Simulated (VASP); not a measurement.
Wanted: the native input for a VASP 6.6.1 run.

```
Task                   : single point
Functional             : LDA
Potentials or basis    : VASP PAW LDA potentials, release 64 (Ti_sv, N)
Cutoff                 : 600 eV
k mesh                 : 8 × 8 × 8
Occupations            : gaussian, width 0.1 eV
Spin                   : no spin polarisation
Dipole correction      : no
Further INCAR settings : ALGO = Normal; EDIFF = 1e-06; NBANDS = 16
```

The structure of TiN lies in POSCAR:

```
TiN
1.0
    0.0000000000      2.0864398362      2.0864398362
    2.0864398362      0.0000000000      2.0864398362
    2.0864398362      2.0864398362      0.0000000000
Ti N
1 1
Direct
    0.0000000000      0.0000000000      0.0000000000
    0.5000000000      0.5000000000      0.5000000000
```

One way to write it, as run:

INCAR

```
PREC = Accurate
ENCUT = 600
EDIFF = 1E-6
ISMEAR = 0
SIGMA = 0.1
LREAL = False
LASPH = True
NELM = 120
ALGO = Normal
ISIF = 2
LWAVE = False
LCHARG = True
GGA = CA
LELF = True
LVHAR = True
NBANDS = 16
GGA_COMPAT = False
```

KPOINTS

```
Automatic mesh
0
Gamma
  8 8 8
```

Potentials or basis: VASP PAW LDA potentials, release 64 (Ti_sv, N).

The run is started by

```console
$ cat potpaw_LDA.64/Ti_sv/POTCAR potpaw_LDA.64/N/POTCAR > POTCAR
$ mpirun -np 1 vasp_std > vasp.out
```

Results of the run:

```json
{
  "Pressure": "0.9 GPa",
  "Band gap on the k mesh": "zero (an odd number of electrons rules out a gap without spin polarisation)"
}
```

Caveat: an odd number of electrons without spin polarisation forces a metal; a magnetic or distorted state may lie lower.

It took 5.3 s on 1 thread of Intel Xeon 8481C (shared host), peak memory 0.13 GiB.
